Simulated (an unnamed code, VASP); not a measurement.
CdTeH2 in VASP and in the unnamed code

Contents of INCAR:

```
ALGO = Normal
DIPOL = 0.5 0.5 0.334
EDIFF = 1E-6
ENCUT = 400
GGA = PE
GGA_COMPAT = F
IDIPOL = 3
ISIF = 2
ISMEAR = 0
IVDW = 12
LASPH = T
LCHARG = F
LDIPOL = T
LREAL = F
LWAVE = F
NBANDS = 18
NELM = 120
NELMDL = -8
PREC = Accurate
SIGMA = 0.05
```

The input KPOINTS:

```
k-points
0
Gamma
  6 6 1
```

POSCAR

```
CdTeH2
1.0
    4.6795477151      0.0000000000      0.0000000000
   -2.3397738575      4.0526071995      0.0000000000
    0.0000000000      0.0000000000     18.5299487853
Cd Te H
1 1 2
Direct
    0.3333333333      0.6666666667      0.2444663414
    0.6666666667      0.3333333333      0.2158667596
   -0.0462665121      0.0462665121      0.4387464250
    0.0462665121     -0.0462665121      0.4387464250
```

Input for the unnamed code:

```yaml
crystal:
  lattice:
    - [4.6795477151, 0.0, 0.0]
    - [-2.3397738575, 4.0526071995, 0.0]
    - [0.0, 0.0, 18.5299487853]
  atoms:
    - { symbol: Cd, position: [0.3333333333, 0.6666666667, 0.2444663414] }
    - { symbol: Te, position: [0.6666666667, 0.3333333333, 0.2158667596] }
    - { symbol: H, position: [-0.0462665121, 0.0462665121, 0.438746425] }
    - { symbol: H, position: [0.0462665121, -0.0462665121, 0.438746425] }
basis:
  ecutwfc: 420
kpoints:
  mp_grid: { grid: [6, 6, 1] }
hamiltonian:
  xc: pbe
  pseudopotentials: { kind: paw, paw: { folder: soft_1 } }
  dispersion: d3bj
scf:
  occupations: { method: gaussian, width: 0.05 }
output:
  forces: true
  eigenvalues: true
efield:
  axis: 3
  dipole_correction: true
  ramp_width: 0.04
```

Alike in both runs: task single point; functional PBE; dispersion D3(BJ); k mesh 6 × 6 × 1; occupations gaussian, width 0.05 eV; no spin polarisation.

|  | VASP | unnamed code |
| --- | --- | --- |
| version | VASP 6.6.1 | unnamed code |
| potentials or method | VASP PAW PBE potentials, release 64 (Cd, Te, H), cutoff 400 eV | scalar-relativistic, plane waves, PAW |
| valence electrons in the cell | 20 | 38 |

|  | VASP | unnamed code | unnamed code less VASP |
| --- | --- | --- | --- |
| gap on the k mesh at the Fermi level (eV) | 1.28 | 1.29 | +0.009 |
| least direct gap on the mesh (eV) | 1.28 | 1.29 | +0.009 |
| rms of the force components (eV/Å) | 0.020 | 0.021 | +0.0010 |

Atom by atom the forces differ by 0.003 eV/Å (rms over components). VASP's potentials hold 20 valence electrons a cell and the unnamed code's 38, so a difference there can come from the potentials and not from the codes.

Neither program's run includes spin-orbit coupling.

How long it took:

- unnamed code: 11 s of wall time on 1 thread of an Intel Xeon Platinum 8259CL (Skylake/Cascade Lake), started by `dft run input.yaml --threads 1 --pin off --max-ram 3072MiB --backend cpu --events-out ev --progress --plain --runs-dir out`.

Each run was timed once on a shared host, so it is rough. A run may also have computed things that aren't shown. The unnamed code was a development build. These times show the scale of the cost.
